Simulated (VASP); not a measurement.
# KCl (I4/mmm) in VASP: a series of runs

The runs below take KCl through single point, with PBEsol.

Program: VASP 6.6.1. These are calculated values, not measurements. Logs are shortened: lines on timing, memory, paths and dates and some standing lists are left out, and cuts for length are marked.

### Step 1. The cell of the first run

The structure is tetragonal, space group I4/mmm (No. 139). Conventional cell: a = 4.326 Å, b = 4.326 Å, c = 6.280 Å, α = 90.00°, β = 90.00°, γ = 90.00°. K (site symmetry 4/mmm) has 6 Cl at 3.06 to 3.14 Å within 4.0 Å. Within 4.0 Å of Cl (site symmetry 4/mmm) lie 6 K at 3.06 to 3.14 Å.

### Step 2. Single point, PBEsol (in-plane strain -0.02, then relaxed in part)

The input, INCAR:

```
ALGO     = Normal         # electronic algorithm
EDIFF    = 1E-6           # SCF threshold, eV
ENCUT    = 500            # plane-wave cutoff, eV
GGA      = PS             # functional
GGA_COMPAT= F            
ISIF     = 2              # what is computed and relaxed
ISMEAR   = 0              # smearing method
LASPH    = T              # aspherical terms in the spheres
LCHARG   = F              # write CHGCAR
LREAL    = F              # projectors in reciprocal space
LWAVE    = F              # write WAVECAR
NBANDS   = 15             # bands
NELM     = 120            # most SCF steps
PREC     = Accurate       # precision mode
SIGMA    = 0.01           # smearing width, eV
```

The input, KPOINTS:

```
k-points
0
Gamma
  6 6 6
```

The input, POSCAR:

```
KCl
1.0
    3.0588520295      3.0588520295      0.0000000000
   -3.0588520295      3.0588520295      0.0000000000
    0.0000000000      3.0588520295      3.1398058424
K Cl
1 1
Direct
    0.0000000000      0.0000000000      0.0000000000
    0.5000000000      0.5000000000      0.0000000000
```

Potentials or basis: VASP PAW PBE potentials, release 64 (K_sv, Cl).

Command:

```console
$ cat potpaw_PBE.64/K_sv/POTCAR potpaw_PBE.64/Cl/POTCAR > POTCAR
$ mpirun -np 1 vasp_std > vasp.out
```

OUTCAR:

```text
EDIFF = 1E-6
   ENCUT = 500
   GGA = PS
   ISIF = 2
   ISMEAR = 0
   LASPH = T
   LREAL = F
   NELM = 120
   PREC = Accurate

 ion  position               nearest neighbor table
   1  0.000  0.000  0.000-   2 3.06   2 3.06   2 3.06   2 3.06   2 3.14   2 3.14
   2  0.500  0.500  0.000-   1 3.06   1 3.06   1 3.06   1 3.06   1 3.14   1 3.14

  LATTYP: Found a body centered tetragonal cell.
 ALAT       =     4.3258700254
 C/A-ratio  =     1.4516413225

  Lattice vectors:

 A1 = (   3.0588520295,   0.0000000000,  -3.1398058424)
 A2 = (  -3.0588520295,   0.0000000000,  -3.1398058424)
 A3 = (   0.0000000000,   3.0588520295,   3.1398058424)

Analysis of symmetry for initial positions (statically):
=====================================================================
 Subroutine PRICEL returns:
 Original cell was already a primitive cell.

 Routine SETGRP: Setting up the symmetry group for a
 body centered tetragonal supercell.

 Subroutine GETGRP returns: Found 16 space group operations
 (whereof 16 operations were pure point group operations)
 out of a pool of 16 trial point group operations.

The static configuration has the point symmetry D_4h.

Analysis of symmetry for dynamics (positions and initial velocities):
=====================================================================
 Subroutine PRICEL returns:
 Original cell was already a primitive cell.

 Routine SETGRP: Setting up the symmetry group for a
 body centered tetragonal supercell.

 Subroutine GETGRP returns: Found 16 space group operations
 (whereof 16 operations were pure point group operations)
 out of a pool of 16 trial point group operations.

The dynamic configuration has the point symmetry D_4h.

 Subroutine INISYM returns: Found 16 space group operations
 (whereof 16 operations are pure point group operations),
 and found     1 'primitive' translations

----------------------------------------------------------------------------------------

                                     Primitive cell

  volume of cell :      58.7557

  direct lattice vectors                    reciprocal lattice vectors
     3.058852030  3.058852030  0.000000000     0.163460015  0.163460015 -0.159245516
    -3.058852030  3.058852030  0.000000000    -0.163460015  0.163460015 -0.159245516
     0.000000000  3.058852030  3.139805842     0.000000000  0.000000000  0.318491031

  length of vectors
     4.325870025  4.325870025  4.383486793     0.280708902  0.280708902  0.318491031

  position of ions in fractional coordinates (direct lattice)
     0.000000000  0.000000000  0.000000000
     0.500000000  0.500000000  0.000000000

  ion indices of the primitive-cell ions
   primitive index   ion index
                 1           1
                 2           2

----------------------------------------------------------------------------------------

 KPOINTS: k-points

Automatic generation of k-mesh.
 Grid dimensions read from file:
 generate k-points for:    6    6    6

 Generating k-lattice:

  Cartesian coordinates                     Fractional coordinates (reciprocal lattice)
     0.027243336  0.027243336 -0.026540919     0.166666667  0.000000000  0.000000000
    -0.027243336  0.027243336 -0.026540919     0.000000000  0.166666667  0.000000000
     0.000000000  0.000000000  0.053081839     0.000000000  0.000000000  0.166666667

  Length of vectors
     0.046784817  0.046784817  0.053081839

  Shift w.r.t. Gamma in fractional coordinates (k-lattice)
     0.000000000  0.000000000  0.000000000

 Subroutine IBZKPT returns following result:
 ===========================================

 Found     30 irreducible k-points:

 Following reciprocal coordinates:
            Coordinates               Weight
  0.000000  0.000000  0.000000      1.000000
  0.166667  0.000000 -0.000000      8.000000
  0.333333  0.000000  0.000000      8.000000
  0.500000  0.000000  0.000000      4.000000
  0.166667  0.166667 -0.000000      8.000000
  0.333333  0.166667  0.000000     16.000000
[... 16 lines left out ...]
 -0.333333 -0.333333  0.166667      4.000000
 -0.166667 -0.333333  0.166667     16.000000
 [... further k-points ...]
   k-points           NKPTS =     30   k-points in BZ     NKDIM =     30   number of bands    NBANDS=     15
   number of dos      NEDOS =    301   number of ions     NIONS =      2
   total plane-waves  NPLWV =  32768
   dimension x,y,z NGX =    32 NGY =   32 NGZ =   32
   dimension x,y,z NGXF=    64 NGYF=   64 NGZF=   64
   ions per type =               1   1
   NGX,Y,Z   is equivalent  to a cutoff of  12.30, 12.30, 12.14 a.u.
   NGXF,Y,Z  is equivalent  to a cutoff of  24.60, 24.60, 24.27 a.u.
 SYSTEM =  unknown system
   PREC   = accura    normal or accurate (medium, high low for compatibility)
   ISTART =      0    job   : 0-new  1-cont  2-samecut
   ICHARG =      2    charge: 1-file 2-atom 10-const
   ISPIN  =      1    spin polarized calculation?
   LNONCOLLINEAR =      F non collinear calculations
   LSORBIT =      F    spin-orbit coupling
   LASPH  =      T    aspherical Exc in radial PAW
   ENCUT  =  500.0 eV  36.75 Ry    6.06 a.u.   7.89  7.89  7.99*2*pi/ulx,y,z
   NELM   =    120;   NELMIN=  2; NELMDL= -5     # of ELM steps
   EDIFF  = 0.1E-05   stopping-criterion for ELM
   LREAL  =      F    real-space projection
   EDIFFG = 0.1E-04   stopping-criterion for IOM
   NSW    =      0    number of steps for IOM
   IBRION =     -1    ionic relax: 0-MD 1-quasi-New 2-CG
   NFREE  =      0    steps in history (QN), initial steepest desc. (CG)
   ISIF   =      2    stress and relaxation
   ISYM   =      2    0-nonsym 1-usesym 2-fastsym
   POTIM  = 0.5000    time-step for ionic-motion
   TEBEG  =    0.0;   TEEND  =   0.0 temperature during run
   PSTRESS=    0.0 pullay stress
   NELECT =      16.0000    total number of electrons
   NUPDOWN=      -1.0000    fix difference up-down
   EMIN   =  10.00;   EMAX   =-10.00  energy-range for DOS
   EFERMI =   0.00;   METHOD = LEGACY
   ISMEAR =     0;   SIGMA  =   0.01  broadening in eV -4-tet -1-fermi 0-gaus
   EFERMI_NEDOS =   21; number of points for ismear=-14 and -15
   IALGO  =     38    algorithm
   IMIX   =      4    mixing-type and parameters
     AMIX     =   0.40;   BMIX     =  1.00
     AMIX_MAG =   1.60;   BMIX_MAG =  1.00
  volume/ion in A,a.u.               =      29.38       198.25
  Fermi-wavevector in a.u.,A,eV,Ry     =   1.061121  2.005228 15.319858  1.125978
  Thomas-Fermi vector in A             =   2.196526
   LORBIT       =      0    0 simple, 1 ext, 2 COOP (PROOUT), +10 PAW based schemes
   GGA     = PS    functional components
   LHFCALC =     F    Hartree Fock is set to
   AEXX    =    0.0000 exact exchange contribution
   IVDW    =     0    specifies the selected vdW correction
   LEPSILON=     F    determine dielectric tensor
   LRPA    =     F    only Hartree local field effects (RPA)
 non-spin polarized calculation
 Gauss-broadening in eV      SIGMA  =   0.01
  energy-cutoff  :      500.00
  volume of cell :       58.76
 maximum number of plane-waves:      1508
   NGX = 15   NGY = 15   NGZ = 15

 number of electron      16.0000001 magnetization

 Free energy of the ion-electron system (eV)
  ---------------------------------------------------
  ext. energy  EPLUGINS =         0.00000000
  ---------------------------------------------------
  free energy    TOTEN  =        -7.01368131 eV

  energy without entropy =       -7.01368131  energy(sigma->0) =       -7.01368131

 E-fermi :  -1.5691     XC(G=0):  -7.9755

 val. band max:       -1.6556828838   @ k =   0.0000   0.0000   0.0000
 cond. band min:       3.5466227028   @ k =   0.0000   0.0000   0.0000
 fundamental gap:      5.2023055866
 Fermi energy:        -1.5691088406

 k-point     1 :       0.0000    0.0000    0.0000
  band No.  band energies     occupation
      1     -28.5700      2.00000
      2     -13.8279      2.00000
      3     -12.0995      2.00000
      4     -12.0995      2.00000
      5     -12.0964      2.00000
      6      -1.6803      2.00000
      7      -1.6557      2.00000
      8      -1.6557      2.00000
      9       3.5466      0.00000
     10       6.5262      0.00000
     11       6.7078      0.00000
     12       6.7078      0.00000
     13       7.5111      0.00000
     14       7.6317      0.00000
     15      11.2769      0.00000

 k-point     2 :       0.1667    0.0000   -0.0000
  band No.  band energies     occupation
      1     -28.5662      2.00000
      2     -13.8865      2.00000
      3     -12.1014      2.00000
      4     -12.1009      2.00000
      5     -12.0236      2.00000
      6      -2.0241      2.00000
      7      -1.7732      2.00000
      8      -1.7606      2.00000
      9       4.2234      0.00000
     10       6.4639      0.00000
     11       6.9670      0.00000
     12       7.0704      0.00000
     13       7.9197      0.00000
     14       8.0542      0.00000
     15      12.3034      0.00000

 k-point     3 :       0.3333    0.0000    0.0000
  band No.  band energies     occupation
      1     -28.5586      2.00000
      2     -13.9920      2.00000
      3     -12.1099      2.00000
      4     -12.1036      2.00000
      5     -11.8839      2.00000
      6      -2.6100      2.00000
      7      -1.9624      2.00000
      8      -1.9574      2.00000
      9       5.4486      0.00000
     10       6.6147      0.00000
     11       7.9812      0.00000
     12       8.0613      0.00000
     13       8.9446      0.00000
     14       9.1195      0.00000
     15      11.4674      0.00000
[... 343 lines left out ...]
 k-point    23 :      -0.3333   -0.3333    0.1667
  band No.  band energies     occupation
      1     -28.5502      2.00000
      2     -13.8036      2.00000
      3     -12.2579      2.00000
      4     -12.1939      2.00000
      5     -12.0293      2.00000
      6      -2.2703      2.00000
      7      -2.1657      2.00000
      8      -2.0788      2.00000
      9       5.4639      0.00000
     10       7.3692      0.00000
     11       7.5448      0.00000
     12       8.6711      0.00000
     13       9.5495      0.00000
     14      10.1836      0.00000
     15      10.9325      0.00000

 k-point    24 :      -0.1667   -0.3333    0.1667
  band No.  band energies     occupation
      1     -28.5517      2.00000
      2     -13.8908      2.00000
      3     -12.1969      2.00000
      4     -12.1757      2.00000
      5     -11.9528      2.00000
      6      -2.4753      2.00000
      7      -2.1575      2.00000
      8      -2.0738      2.00000
      9       6.2753      0.00000
     10       6.5355      0.00000
     11       8.2192      0.00000
     12       8.4944      0.00000
     13       9.6902      0.00000
     14      10.4537      0.00000
     15      10.5230      0.00000

 [... further k-points ...]

------------------------ aborting loop because EDIFF is reached ----------------------------------------

  FORCE on cell =-STRESS in cart. coord.  units (eV):
  Direction    XX          YY          ZZ          XY          YZ          ZX
  --------------------------------------------------------------------------------------
  -------------------------------------------------------------------------------------
  Total        0.4319544      0.4319544      0.0141974      0.0000000      0.0000000      0.0000000
  in kB       11.7787378     11.7787378      0.3871401      0.0000000      0.0000000      0.0000000
  external PRESSURE =       7.9815385 kB  Pullay stress =       0.0000000 kB

 VOLUME and BASIS-vectors are now :
 -----------------------------------------------------------------------------
  energy-cutoff  :      500.00
  volume of cell :       58.76
      direct lattice vectors                 reciprocal lattice vectors
     3.058852030  3.058852030  0.000000000     0.163460015  0.163460015 -0.159245516
    -3.058852030  3.058852030  0.000000000    -0.163460015  0.163460015 -0.159245516
     0.000000000  3.058852030  3.139805842     0.000000000  0.000000000  0.318491031

 POSITION                                       TOTAL-FORCE (eV/Angst)
 -----------------------------------------------------------------------------------
      0.00000      0.00000      0.00000        -0.000000      0.000000      0.000000
      0.00000      3.05885      0.00000         0.000000     -0.000000      0.000000
 -----------------------------------------------------------------------------------
    total drift:                                0.000000     -0.000000     -0.000000

  FREE ENERGIE OF THE ION-ELECTRON SYSTEM (eV)
  ---------------------------------------------------
  free  energy   TOTEN  =        -7.0136813111 eV

  energy  without entropy=       -7.0136813111  energy(sigma->0) =       -7.01368131
```

Wall time 31 s (1 thread of AMD EPYC 7R13, shared host); peak memory 0.18 GiB.

Results:

* Free energy: -7.0137 eV
* Pressure: 0.8 GPa
* Band gap on the k mesh: 5.20 eV

Stress tensor (GPa, compression positive):
```
1.18 0.00 0.00
0.00 1.18 0.00
0.00 0.00 0.04
```

Levels at points of the mesh, in eV from the valence-band top:
```
           k point  band 6  band 7  band 8  band 9  band 10  band 11
(0.00, 0.00, 0.00)   -0.02    0.00    0.00    5.20     8.18     8.36
(0.50, 0.00, 0.00)   -1.21   -0.40   -0.39    7.57     8.70    10.64
(0.50, 0.50, 0.00)   -0.70   -0.26   -0.26    6.31     8.49    10.28
(0.00, 0.00, 0.50)   -0.76   -0.22   -0.22    6.35     8.46    10.13
```

Caveat: the cell differs from its parent crystal (in-plane strain -0.02, then relaxed in part); the PAW data sets were made with another functional, which shifts forces and pressure a little.

(Continued in part 2 of 2.)
